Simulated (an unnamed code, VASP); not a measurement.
## SiC in VASP and in the unnamed code

```
Si C
1.0
    -3.09412    0.00000    0.00000
    -1.54706   -2.67959    0.00000
    -1.23765    0.00000   10.12934
Si C
4 4
Cartesian
  -3.0941 -1.7864 6.0173
  -1.5471 -0.8932 0.9526
  -4.6412 -2.6796 3.4855
  -4.6412 -2.6796 8.5502
  -3.0941 -1.7864 4.1126
  -1.5471 -0.8932 9.1773
  0.0000 0.0000 1.5867
  0.0000 0.0000 6.6514
```

Alike in both runs: task single point; functional PBE; k mesh 10 × 10 × 3; occupations gaussian, width 0.05 eV; no spin polarisation.

|  | VASP | unnamed code |
| --- | --- | --- |
| version | VASP 6.6.1 | unnamed code |
| potentials or method | VASP PAW PBE potentials, release 64 (Si, C) | scalar-relativistic, plane waves, PAW |
| plane-wave cutoff (eV) | 520 | 420 |
| valence electrons in the cell | 32 | 32 |

VASP gave:

| Quantity | Value |
| --- | --- |
| gap on the k mesh at the Fermi level (eV) | 0.49 |
| least direct gap on the mesh (eV) | 1.13 |
| pressure (GPa) | -1.4 |
| traceless stress, the component that is largest in VASP (GPa) | 7.92 |
| rms of the force components (eV/Å) | 0.507 |

**Question.** What did the unnamed code give for the same quantities?

**Answer.** gap on the k mesh at the Fermi level (eV): 0.49; least direct gap on the mesh (eV): 1.14; pressure (GPa): -1.4; traceless stress, the component that is largest in VASP (GPa): 7.89; rms of the force components (eV/Å): 0.508.

Atom by atom the forces differ by 0.003 eV/Å (rms over components). The functional is the same, so the differences come from potentials, cutoffs and numerics.

How long it took:

|  | VASP | unnamed code |
| --- | --- | --- |
| wall time | not given | 12 s |
| run on | 1 core | 2 threads |
| processor | Intel Xeon 8259CL | Arm Neoverse V2 |
| launch command | `mpirun -np 1 vasp_std > vasp.out` | `dft run input.yaml --threads 2 --pin off --max-ram 5120MiB --backend cpu --events-out ev --progress --plain --runs-dir out` |

Each run was timed once on a shared host, so it is rough. A time includes anything else that the run computed. The unnamed code was a development build. These times show the scale of the cost.
